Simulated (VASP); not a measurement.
Input of a VASP 6.6.1 run:

Contents of INCAR:

```
SYSTEM = TaCl2F
ALGO     = Normal         ! electronic algorithm
EDIFF    = 1E-6           ! SCF threshold, eV
ENCUT    = 600            ! plane-wave cutoff, eV
GGA      = PE             ! functional
GGA_COMPAT= .FALSE.      
ISIF     = 2              ! what is computed and relaxed
ISMEAR   = 0              ! smearing method
LASPH    = .TRUE.         ! aspherical terms in the spheres
LCHARG   = .FALSE.        ! write CHGCAR
LREAL    = .FALSE.        ! projectors in reciprocal space
LWAVE    = .FALSE.        ! write WAVECAR
NBANDS   = 24             ! bands
NELM     = 120            ! most SCF steps
PREC     = Accurate       ! precision mode
SIGMA    = 0.15           ! smearing width, eV
```

Contents of KPOINTS:

```
k-points
0
G
  3 3 3
  0 0 0
```

File POSCAR:

```
TaCl2F
1.0
    3.2619833175     -0.0000000019      0.0000000000
   -1.6309916571      2.8249604206      0.0000000000
    0.0000000000      0.0000000000      6.9057549163
Ta Cl F
1 2 1
Direct
    0.3333333333      0.6666666667      0.5000000000
    0.6666666667      0.3333333333      0.2641228129
    0.6666666667      0.3333333333      0.7358771871
    0.3333333333      0.6666666667      0.0000000000
```

Potentials or basis: VASP PAW PBE potentials, release 64 (Ta_pv, Cl, F).

Run with:

```console
$ cat potpaw_PBE.64/Ta_pv/POTCAR potpaw_PBE.64/Cl/POTCAR potpaw_PBE.64/F/POTCAR > POTCAR
$ mpirun -np 1 vasp_std > vasp.out
```

Problem. What does it give for the band gap on the k mesh?

Solution. 1.21 eV (least direct gap 1.25 eV).

Problem. Estimate the largest force.

Solution. 0.051 eV/Å.

Problem. Estimate the pressure.

Solution. 0.2 GPa.

Forces in eV/Å, atoms in the order of the input:
```
Ta   0.000  0.000  0.000
Cl   0.000  0.000  0.051
Cl   0.000  0.000 -0.051
F    0.000  0.000  0.000
```

Caveat: the k points lie up to 0.74 Å⁻¹ apart; spin-orbit coupling is left out, which moves the levels of the heavy elements. A k mesh can miss the band edges.

Run time: the PBE single point behind this (4 atoms in its input) took 9.9 s of wall time on one MPI rank of Intel Xeon 8481C. The host was shared with other jobs.
